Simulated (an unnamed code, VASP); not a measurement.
# Mg2Sn in VASP and in the unnamed code

POSCAR

```
Mg2Sn
1.0
    0.0000000000      3.3799352829      3.3799352829
    3.3799352829      0.0000000000      3.3799352829
    3.3799352829      3.3799352829      0.0000000000
Sn Mg
1 2
Direct
    0.0000000000      0.0000000000      0.0000000000
    0.2500000000      0.2500000000      0.2500000000
    0.7500000000      0.7500000000      0.7500000000
```

Contents of INCAR.step1:

```
  PREC = Accurate
  ENCUT = 520
  EDIFF = 1E-5
  ISMEAR = 0
  SIGMA = 0.01
  LREAL = F
  LASPH = T
  NELM = 120
  ALGO = Normal
  ISIF = 2
  LWAVE = T
  LCHARG = F
  GGA = PE
  NBANDS = 16
  GGA_COMPAT = F
```

INCAR.step2

```
  PREC = Accurate
  ENCUT = 520
  EDIFF = 1E-6
  ISMEAR = 0
  SIGMA = 0.01
  LREAL = F
  LASPH = T
  NELM = 120
  ALGO = Normal
  ISIF = 2
  LWAVE = F
  LCHARG = F
  GGA = PE
  LHFCALC = T
  AEXX = 0.25
  PRECFOCK = Normal
  ISTART = 1
  NBANDS = 16
  GGA_COMPAT = F
```

The input KPOINTS:

```
regular mesh
0
Gamma
  4 4 4
```

Input for the unnamed code:

```yaml
crystal:
  lattice:
    - [0.0, 3.3799352829, 3.3799352829]
    - [3.3799352829, 0.0, 3.3799352829]
    - [3.3799352829, 3.3799352829, 0.0]
  atoms:
    - { symbol: Sn, position: [0.0, 0.0, 0.0] }
    - { symbol: Mg, position: [0.25, 0.25, 0.25] }
    - { symbol: Mg, position: [0.75, 0.75, 0.75] }
kpoints:
  mp_grid: { grid: [4, 4, 4] }
  band_path:
    path:
      - [0.0, 0.0, 0.0]
      - [0.5, 0.0, 0.5]
      - [0.625, 0.25, 0.625]
      - [0.375, 0.375, 0.75]
      - [0.5, 0.5, 0.5]
      - [0.5, 0.25, 0.75]
    npoints: 1
hamiltonian:
  xc: pbe0
scf:
  occupations: { method: fixed }
  n_extra_bands: 4
output:
  forces: true
  stress: true
  eigenvalues: true
```

Alike in both runs: task single point; functional PBE0; k mesh 4 × 4 × 4; no spin polarisation.

|  | VASP | unnamed code |
| --- | --- | --- |
| version | VASP 6.6.1 | unnamed code |
| potentials or method | VASP PAW PBE potentials, release 64 (Sn_d, Mg) | plane waves, PAW |
| plane-wave cutoff (eV) | 520 | 420 |
| occupations | gaussian, width 0.01 eV | fixed |
| valence electrons in the cell | 18 | 34 |

```tsv
	VASP	unnamed code	unnamed code less VASP
pressure (GPa)	0.1	0.0	-0.12
```

VASP's potentials hold 18 valence electrons a cell and the unnamed code's 34, so a difference there can come from the potentials and not from the codes. The unnamed code's warnings: metallic iterate, metallic semilocal start, stress exchange threshold loose, stress scf threshold loose.

The k mesh is coarse, so the values compare programs but aren't converged.

Time and hardware:

- unnamed code: 11 s of wall time on 4 threads of an AMD EPYC 9R45 (Zen 5), started by `dft run input.yaml --threads 4 --pin off --max-ram 7372MiB --backend cpu --events-out ev --progress --plain --runs-dir out`.

Each run was timed once on a shared host, so it is rough. A time includes anything else that the run computed. The unnamed code was a development build.
